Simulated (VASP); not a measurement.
# AlGa (F-43m) in VASP: single point with r2SCAN

Aim: the single point of AlGa with r2SCAN.

Program: VASP 6.6.1. These are calculated values, not measurements. Logs are shortened: lines on timing, memory, paths and dates and some standing lists are left out, and cuts for length are marked.

## Step 1: The cell of the first run

The structure is cubic, space group F-43m (No. 216). Conventional cell: a = 5.461 Å, b = 5.461 Å, c = 5.461 Å, α = 90.00°, β = 90.00°, γ = 90.00°. Within 3.1 Å of Al (site symmetry -43m) lie 4 Ga at 2.36 Å. Ga (site symmetry -43m) has 4 Al at 2.36 Å within 3.1 Å.

## Step 2: Single point, r2SCAN

File POSCAR:

```
AlGa
1.0
    0.0000000000      2.7307330000      2.7307330000
    2.7307330000      0.0000000000      2.7307330000
    2.7307330000      2.7307330000      0.0000000000
Al Ga
1 1
Direct
    0.0000000000      0.0000000000      0.0000000000
    0.2500000000      0.2500000000      0.2500000000
```

File INCAR.step1:

```
ALGO = Normal ; EDIFF = 1E-5
ENCUT = 550 ; GGA = PE
GGA_COMPAT = False ; ISMEAR = -1
LASPH = True ; LCHARG = False
LREAL = False ; LWAVE = True
NBANDS = 15 ; NELM = 120
PREC = Accurate ; SIGMA = 0.1
```

File INCAR.step2:

```
ALGO = Normal ; EDIFF = 1E-6
ENCUT = 550 ; GGA_COMPAT = False
ISIF = 2 ; ISMEAR = -1
ISTART = 1 ; LASPH = True
LCHARG = True ; LELF = True
LMIXTAU = True ; LREAL = False
LVHAR = True ; LWAVE = False
METAGGA = R2SCAN ; NBANDS = 15
NELM = 120 ; PREC = Accurate
SIGMA = 0.1
```

File KPOINTS:

```
k-points
0
Gamma
  11 11 11
```

Potentials or basis: VASP PAW PBE potentials, release 64 (Al, Ga_d).

Run with:

```sh
> cat potpaw_PBE.64/Al/POTCAR potpaw_PBE.64/Ga_d/POTCAR > POTCAR
> cp INCAR.step1 INCAR
> mpirun -np 1 vasp_std > vasp.out
> cp INCAR.step2 INCAR
> mpirun -np 1 vasp_std > vasp.out
```

OUTCAR:

```text
EDIFF = 1E-6
   ENCUT = 550
   ISIF = 2
   ISMEAR = -1
   ISTART = 1
   LASPH = True
   LREAL = False
   METAGGA = R2SCAN
   NELM = 120
   PREC = Accurate

 ion  position               nearest neighbor table
   1  0.000  0.000  0.000-   2 2.36   2 2.36   2 2.36   2 2.36
   2  0.250  0.250  0.250-   1 2.36   1 2.36   1 2.36   1 2.36

  LATTYP: Found a face centered cubic cell.
 ALAT       =     5.4614660000

  Lattice vectors:

 A1 = (   0.0000000000,   2.7307330000,   2.7307330000)
 A2 = (   2.7307330000,   0.0000000000,   2.7307330000)
 A3 = (   2.7307330000,   2.7307330000,   0.0000000000)

Analysis of symmetry for initial positions (statically):
=====================================================================
 Subroutine PRICEL returns:
 Original cell was already a primitive cell.

 Routine SETGRP: Setting up the symmetry group for a
 face centered cubic supercell.

 Subroutine GETGRP returns: Found 24 space group operations
 (whereof 24 operations were pure point group operations)
 out of a pool of 48 trial point group operations.

The static configuration has the point symmetry T_d .

Analysis of symmetry for dynamics (positions and initial velocities):
=====================================================================
 Subroutine PRICEL returns:
 Original cell was already a primitive cell.

 Routine SETGRP: Setting up the symmetry group for a
 face centered cubic supercell.

 Subroutine GETGRP returns: Found 24 space group operations
 (whereof 24 operations were pure point group operations)
 out of a pool of 48 trial point group operations.

The dynamic configuration has the point symmetry T_d .

 Subroutine INISYM returns: Found 24 space group operations
 (whereof 24 operations are pure point group operations),
 and found     1 'primitive' translations

----------------------------------------------------------------------------------------

                                     Primitive cell

  volume of cell :      40.7256

  direct lattice vectors                    reciprocal lattice vectors
     0.000000000  2.730733000  2.730733000    -0.183101021  0.183101021  0.183101021
     2.730733000  0.000000000  2.730733000     0.183101021 -0.183101021  0.183101021
     2.730733000  2.730733000  0.000000000     0.183101021  0.183101021 -0.183101021

  length of vectors
     3.861839644  3.861839644  3.861839644     0.317140271  0.317140271  0.317140271

  position of ions in fractional coordinates (direct lattice)
     0.000000000  0.000000000  0.000000000
     0.250000000  0.250000000  0.250000000

  ion indices of the primitive-cell ions
   primitive index   ion index
                 1           1
                 2           2

----------------------------------------------------------------------------------------

 KPOINTS: k-points

Automatic generation of k-mesh.
 Grid dimensions read from file:
 generate k-points for:   11   11   11

 Generating k-lattice:

  Cartesian coordinates                     Fractional coordinates (reciprocal lattice)
    -0.016645547  0.016645547  0.016645547     0.090909091  0.000000000  0.000000000
     0.016645547 -0.016645547  0.016645547     0.000000000  0.090909091  0.000000000
     0.016645547  0.016645547 -0.016645547     0.000000000  0.000000000  0.090909091

  Length of vectors
     0.028830934  0.028830934  0.028830934

  Shift w.r.t. Gamma in fractional coordinates (k-lattice)
     0.000000000  0.000000000  0.000000000

 Subroutine IBZKPT returns following result:
 ===========================================

 Found     56 irreducible k-points:

 Following reciprocal coordinates:
            Coordinates               Weight
  0.000000  0.000000  0.000000      1.000000
  0.090909  0.000000  0.000000      8.000000
  0.181818  0.000000  0.000000      8.000000
  0.272727  0.000000  0.000000      8.000000
  0.363636  0.000000  0.000000      8.000000
  0.454545  0.000000  0.000000      8.000000
[... 16 lines left out ...]
 -0.272727  0.181818  0.000000     24.000000
 -0.181818  0.181818  0.000000     12.000000
 [... further k-points ...]
   k-points           NKPTS =     56   k-points in BZ     NKDIM =     56   number of bands    NBANDS=     15
   number of dos      NEDOS =    301   number of ions     NIONS =      2
   total plane-waves  NPLWV =  27000
   dimension x,y,z NGX =    30 NGY =   30 NGZ =   30
   dimension x,y,z NGXF=    60 NGYF=   60 NGZF=   60
   ions per type =               1   1
   NGX,Y,Z   is equivalent  to a cutoff of  12.91, 12.91, 12.91 a.u.
   NGXF,Y,Z  is equivalent  to a cutoff of  25.83, 25.83, 25.83 a.u.
 SYSTEM =  unknown system
   PREC   = accura    normal or accurate (medium, high low for compatibility)
   ISTART =      1    job   : 0-new  1-cont  2-samecut
   ICHARG =      0    charge: 1-file 2-atom 10-const
   ISPIN  =      1    spin polarized calculation?
   LNONCOLLINEAR =      F non collinear calculations
   LSORBIT =      F    spin-orbit coupling
   LASPH  =      T    aspherical Exc in radial PAW
   ENCUT  =  550.0 eV  40.42 Ry    6.36 a.u.   7.38  7.38  7.38*2*pi/ulx,y,z
   NELM   =    120;   NELMIN=  2; NELMDL=  0     # of ELM steps
   EDIFF  = 0.1E-05   stopping-criterion for ELM
   LREAL  =      F    real-space projection
   EDIFFG = 0.1E-04   stopping-criterion for IOM
   NSW    =      0    number of steps for IOM
   IBRION =     -1    ionic relax: 0-MD 1-quasi-New 2-CG
   NFREE  =      0    steps in history (QN), initial steepest desc. (CG)
   ISIF   =      2    stress and relaxation
   ISYM   =      2    0-nonsym 1-usesym 2-fastsym
   POTIM  = 0.5000    time-step for ionic-motion
   TEBEG  =    0.0;   TEEND  =   0.0 temperature during run
   PSTRESS=    0.0 pullay stress
   NELECT =      16.0000    total number of electrons
   NUPDOWN=      -1.0000    fix difference up-down
   EMIN   =  10.00;   EMAX   =-10.00  energy-range for DOS
   EFERMI =   0.00;   METHOD = LEGACY
   ISMEAR =    -1;   SIGMA  =   0.10  broadening in eV -4-tet -1-fermi 0-gaus
   EFERMI_NEDOS =   21; number of points for ismear=-14 and -15
   IALGO  =     38    algorithm
   IMIX   =      4    mixing-type and parameters
     AMIX     =   0.40;   BMIX     =  1.00
     AMIX_MAG =   1.60;   BMIX_MAG =  1.00
  volume/ion in A,a.u.               =      20.36       137.42
  Fermi-wavevector in a.u.,A,eV,Ry     =   1.199018  2.265815 19.560326  1.437643
  Thomas-Fermi vector in A             =   2.334891
   LORBIT       =      0    0 simple, 1 ext, 2 COOP (PROOUT), +10 PAW based schemes
   METAGGA = R2SCAN    functional components
   LHFCALC =     F    Hartree Fock is set to
   AEXX    =    0.0000 exact exchange contribution
   IVDW    =     0    specifies the selected vdW correction
   LEPSILON=     F    determine dielectric tensor
   LRPA    =     F    only Hartree local field effects (RPA)
 non-spin polarized calculation
  energy-cutoff  :      550.00
  volume of cell :       40.73
 maximum number of plane-waves:      1243
 NGX is ok and might be reduce to    30

 number of electron      15.9999991 magnetization

 Free energy of the ion-electron system (eV)
  ---------------------------------------------------
  ext. energy  EPLUGINS =         0.00000000
  ---------------------------------------------------
  free energy    TOTEN  =       -16.81514404 eV

  energy without entropy =      -16.77659979  energy(sigma->0) =      -16.79587192

 E-fermi :   4.4375     XC(G=0): -10.4554

 val. band max:        4.3959991985   @ k =   0.1818   0.0000   0.0000
 cond. band min:       4.4472564874   @ k =  -0.4545   0.2727   0.0909
 fundamental gap:      0.0512572889
 Fermi energy:         4.4375497111

 k-point     1 :       0.0000    0.0000    0.0000
  band No.  band energies     occupation
      1     -10.6862      2.00000
      2     -10.6862      2.00000
      3     -10.6862      2.00000
      4     -10.6022      2.00000
      5     -10.6022      2.00000
      6      -5.9751      2.00000
      7       7.5025      0.00000
      8       7.5025      0.00000
      9       7.5025      0.00000
     10       9.9705      0.00000
     11       9.9705      0.00000
     12       9.9705      0.00000
     13      12.2084      0.00000
     14      14.9186      0.00000
     15      15.2330      0.00000

 k-point     2 :       0.0909    0.0000    0.0000
  band No.  band energies     occupation
      1     -10.6866      2.00000
      2     -10.6841      2.00000
      3     -10.6841      2.00000
      4     -10.6022      2.00000
      5     -10.6022      2.00000
      6      -5.8525      2.00000
      7       6.3429      0.00000
      8       7.2758      0.00000
      9       7.2758      0.00000
     10      10.2311      0.00000
     11      10.2815      0.00000
     12      10.2815      0.00000
     13      12.8742      0.00000
     14      14.6652      0.00000
     15      14.6652      0.00000

 k-point     3 :       0.1818    0.0000    0.0000
  band No.  band energies     occupation
      1     -10.6880      2.00000
      2     -10.6788      2.00000
      3     -10.6788      2.00000
      4     -10.6019      2.00000
      5     -10.6019      2.00000
      6      -5.4876      2.00000
      7       4.3960      1.20481
      8       6.8406      0.00000
      9       6.8406      0.00000
     10      10.1200      0.00000
     11      10.7995      0.00000
     12      10.7995      0.00000
     13      14.1341      0.00000
     14      14.1341      0.00000
     15      14.2268      0.00000
[... 343 lines left out ...]
 k-point    23 :      -0.2727    0.1818    0.0000
  band No.  band energies     occupation
      1     -10.6897      2.00000
      2     -10.6673      2.00000
      3     -10.6628      2.00000
      4     -10.6038      2.00000
      5     -10.5981      2.00000
      6      -3.9760      2.00000
      7       1.5694      2.00000
      8       3.5245      1.99978
      9       6.1195      0.00000
     10       9.9147      0.00000
     11      11.5623      0.00000
     12      12.0923      0.00000
     13      13.6839      0.00000
     14      14.1802      0.00000
     15      17.3583      0.00000

 k-point    24 :      -0.1818    0.1818    0.0000
  band No.  band energies     occupation
      1     -10.6898      2.00000
      2     -10.6697      2.00000
      3     -10.6696      2.00000
      4     -10.6057      2.00000
      5     -10.5975      2.00000
      6      -4.6925      2.00000
      7       2.9932      2.00000
      8       4.0258      1.96794
      9       6.6873      0.00000
     10      10.5420      0.00000
     11      11.1333      0.00000
     12      11.8146      0.00000
     13      13.0260      0.00000
     14      13.2329      0.00000
     15      17.5805      0.00000

 [... further k-points ...]

------------------------ aborting loop because EDIFF is reached ----------------------------------------

  FORCE on cell =-STRESS in cart. coord.  units (eV):
  Direction    XX          YY          ZZ          XY          YZ          ZX
  --------------------------------------------------------------------------------------
  -------------------------------------------------------------------------------------
  Total        3.6510490      3.6510490      3.6510490      0.0000000      0.0000000      0.0000000
  in kB      143.6350823    143.6350823    143.6350823      0.0000000      0.0000000      0.0000000
  external PRESSURE =     143.6350823 kB  Pullay stress =       0.0000000 kB

 VOLUME and BASIS-vectors are now :
 -----------------------------------------------------------------------------
  energy-cutoff  :      550.00
  volume of cell :       40.73
      direct lattice vectors                 reciprocal lattice vectors
     0.000000000  2.730733000  2.730733000    -0.183101021  0.183101021  0.183101021
     2.730733000  0.000000000  2.730733000     0.183101021 -0.183101021  0.183101021
     2.730733000  2.730733000  0.000000000     0.183101021  0.183101021 -0.183101021

 POSITION                                       TOTAL-FORCE (eV/Angst)
 -----------------------------------------------------------------------------------
      0.00000      0.00000      0.00000         0.000000      0.000000      0.000000
      1.36537      1.36537      1.36537        -0.000000     -0.000000     -0.000000
 -----------------------------------------------------------------------------------
    total drift:                                0.000001      0.000001      0.000001

  FREE ENERGIE OF THE ION-ELECTRON SYSTEM (eV)
  ---------------------------------------------------
  free  energy   TOTEN  =       -16.8151440432 eV

  energy  without entropy=      -16.7765997949  energy(sigma->0) =      -16.79587192
```

Run time: 2.8 min. Hardware: 1 thread of Intel Xeon 8481C, shared host; peak memory 0.19 GiB.

What came out:

```
Free energy            : -16.8151 eV
Pressure               : 14.4 GPa
Band gap on the k mesh : zero (bands 8 and 9 overlap by 4.59 eV)
```

Caveat: the cell stands under pressure; the PAW data sets were made with another functional, which shifts forces and pressure a little.

The gap in the log of VASP goes by the Fermi energy; the results here count the filled bands.